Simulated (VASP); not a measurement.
Here is a VASP 6.6.1 calculation.

File INCAR:

```
SYSTEM = In
PREC = Accurate ; ENCUT = 500
EDIFF = 1E-8 ; ISMEAR = -1
SIGMA = 0.05 ; LREAL = .False.
LASPH = .True. ; NELM = 120
ALGO = Normal ; ISIF = 3
LWAVE = .False. ; LCHARG = .True.
IBRION = 6 ; NFREE = 2
POTIM = 0.015 ; NSW = 1
GGA_COMPAT = .False.
```

KPOINTS

```
regular mesh
0
Gamma
  8 8 8
  0 0 0
```

File POSCAR:

```
In
1.0
   -1.6254700000      1.6254700000      2.4737000000
    1.6254700000     -1.6254700000      2.4737000000
    1.6254700000      1.6254700000     -2.4737000000
In
1
Direct
    0.0000000000      0.0000000000      0.0000000000
```

Potentials or basis: VASP PAW LDA potentials, release 64 (In_d).

Command:

```bash
$ cat potpaw_LDA.64/In_d/POTCAR > POTCAR
$ mpirun -np 1 vasp_std > vasp.out
```

**Question.** Predict the Voigt bulk modulus.

**Answer.** 33 GPa.

Clamped-ion elastic tensor (GPa):
```
 50  -7  38   0   0   0
 -7  50  38   0   0   0
 38  38  57   0   0   0
  0   0   0  21   0   0
  0   0   0   0  21   0
  0   0   0   0   0 -13
```

On the elastic constants: the pressures along x, y and z are −3.9, −3.9 and −0.07 GPa, from the first "in kB" line of OUTCAR. By the convention of its IBRION = 6 tables, VASP leaves the pressure out of the nine constants of the upper-left block (C11, C12, …, C33). The slopes of stress against strain, which give the moduli and decide stability, include it. So each of those nine had the mean of the pressures along its two axes added, and the others, such as C44, are unchanged. For a stress that isn't hydrostatic this is approximate, and the constants may still be off by about 3.9 GPa. That makes C11 50 GPa in place of 54, and the Voigt bulk modulus 33 GPa in place of 36.

Caveat: the cell is under stress, which shifts elastic constants; the elastic tensor has a negative eigenvalue, so either the cell is unstable as it stands or the mesh is too thin.

Time and hardware: the LDA elastic-constant run behind this took 2.5 min of wall time on one MPI rank of Intel Xeon 6975P-C (Granite Rapids). The host was shared with other jobs, which can slow a run.
